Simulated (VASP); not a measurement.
# Te2Mo: single point with PBE

The system is Te2Mo, a slab with vacuum.

```
CELL_PARAMETERS angstrom
3.56039 0.00000 0.00000
-1.78020 3.08339 0.00000
0.00000 0.00000 18.57948
ATOMIC_POSITIONS crystal
Te 0.66667 0.33333 0.59633
Te 0.66667 0.33333 0.40367
Mo 0.33333 0.66667 0.50049
```

```yaml
Program: VASP 6.6.1
Task: single point
Functional: PBE
Potentials_or_basis: VASP PAW PBE potentials, release 64 (Te, Mo_sv)
Cutoff: 400 eV
k_mesh: 8 × 8 × 1
Occupations: gaussian, width 0.05 eV
Spin: no spin polarisation
Dipole_correction: no
Further_INCAR_settings: ALGO = Normal; EDIFF = 1e-06; NBANDS = 20; NELMDL = -8
```

| Property | Result |
| --- | --- |
| Largest force | 0.334 eV/Å |
| Band gap on the k mesh | 1.26 eV |

Forces in eV/Å, atoms in the order of the input:
```
Te   0.000  0.000  0.334
Te   0.000  0.000 -0.137
Mo   0.000  0.000 -0.197
```

Levels at points of the mesh, in eV from the valence-band top:
```
           k point  band 11  band 12  band 13  band 14  band 15  band 16
(0.00, 0.00, 0.00)    -0.82    -0.82    -0.29     3.15     3.15     3.45
(0.50, 0.00, 0.00)    -1.46    -0.62    -0.26     1.47     1.82     3.41
```

Run time: 49 s on 1 thread of Intel Xeon 8481C, with other jobs on the host, peak memory 0.25 GiB.

Caveat: there is no dipole correction, which matters where the two faces differ; spin-orbit coupling is left out, which moves the levels of the heavy elements.
